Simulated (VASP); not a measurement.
Wanted: the native input for a VASP 6.6.1 run.

- Task: single point
- Functional: revPBE
- Dispersion: D3(BJ)
- Potentials or basis: VASP PAW PBE potentials, release 64 (Ta_pv, N)
- Cutoff: 600 eV
- k mesh: 10 × 10 × 10
- Occupations: gaussian, width 0.05 eV
- Spin: collinear spin
- Starting moments: [0.05, 0.0] μB
- Dipole correction: no
- Further INCAR settings: ALGO = Normal; EDIFF = 1e-06; NBANDS = 19

The structure of TaN lies in POSCAR:

```
TaN
1.0
    0.0000000000      2.1853900725      2.1853900725
    2.1853900725      0.0000000000      2.1853900725
    2.1853900725      2.1853900725      0.0000000000
Ta N
1 1
Direct
    0.5000000000      0.5000000000      0.5000000000
    0.0000000000      0.0000000000      0.0000000000
```

The input as run:

INCAR

```
PREC = Accurate
ENCUT = 600
EDIFF = 1E-6
ISMEAR = 0
SIGMA = 0.05
LREAL = False
LASPH = True
NELM = 200
ALGO = Normal
ISIF = 2
LWAVE = False
LCHARG = False
ISPIN = 2
MAGMOM = 0.05 0
LORBIT = 11
LMAXMIX = 4
GGA = RE
IVDW = 12
NBANDS = 19
GGA_COMPAT = False
```

KPOINTS

```
Automatic mesh
0
Gamma
  10 10 10
```

Potentials or basis: VASP PAW PBE potentials, release 64 (Ta_pv, N).

The run is started by

```sh
$ cat potpaw_PBE.64/Ta_pv/POTCAR potpaw_PBE.64/N/POTCAR > POTCAR
$ mpirun -np 1 vasp_std > vasp.out
```

It gave:

| Property | Result |
| --- | --- |
| Pressure | 0.8 GPa |
| Band gap on the k mesh | zero (filled and empty bands overlap) |
| Net moment | 0.00 μB per cell |
| Valence electrons inside the program's atomic spheres | Ta 8.98; N 3.78 |
| Dispersion energy per atom | -0.894 eV |

Caveat: the PAW data sets were made with another functional, which shifts forces and pressure a little; spin-orbit coupling is left out, which moves the levels of the heavy elements.

It took 29 s on 1 thread of Intel Xeon 8481C, with other jobs on the host, peak memory 0.21 GiB.
